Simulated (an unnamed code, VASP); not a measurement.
## BN: VASP beside the unnamed code

```
B N
1.0
     2.50399    0.02504    0.02504
    -1.23031    2.15600    0.00917
     0.06661    0.06661    6.66120
B N
2 2
Direct
  0.33333 0.66667 0.25000
  0.66667 0.33333 0.75000
  0.33333 0.66667 0.75000
  0.66667 0.33333 0.25000
```

Change from the starting cell: equal xy, yz and zx shear strains of +2 %.

Alike in both runs: task single point; functional PBEsol; k mesh 11 × 11 × 4; occupations fermi-dirac, width 0.02 eV; no spin polarisation.

|  | VASP | unnamed code |
| --- | --- | --- |
| version | VASP 6.6.1 | unnamed code |
| potentials or method | VASP PAW PBE potentials, release 64 (B, N), cutoff 520 eV | all-electron LAPW, scalar-relativistic |

|  | VASP | unnamed code | unnamed code less VASP |
| --- | --- | --- | --- |
| gap on the k mesh at the Fermi level (eV) | 4.15 | 4.15 | +0.006 |
| pressure (GPa) | 0.8 | 0.5 | -0.32 |
| traceless stress, the component that is largest in VASP (GPa) | -7.50 | -7.47 | +0.027 |
| rms of the force components (eV/Å) | 0.152 | 0.151 | -0.0016 |

VASP's potentials were made for PBE, not for PBEsol. Atom by atom the forces differ by 0.002 eV/Å (rms over components). The unnamed code ran all-electron here, and VASP with PAW potentials.

Run times:

|  | VASP | unnamed code |
| --- | --- | --- |
| wall time | not given | 73 s |
| run on | 1 core | 1 thread |
| processor | Intel Xeon Platinum 8488C (Sapphire Rapids) | Arm Neoverse V2 |
| launch command | `mpirun -np 1 vasp_std > vasp.out` | `dft run input.yaml --threads 1 --pin off --max-ram 6144MiB --backend cpu --events-out ev --progress --plain --runs-dir out` |

Each run was timed once on a shared host, so it is rough. A run may also have computed things that aren't shown. The unnamed code was a development build. These times show the scale of the cost.
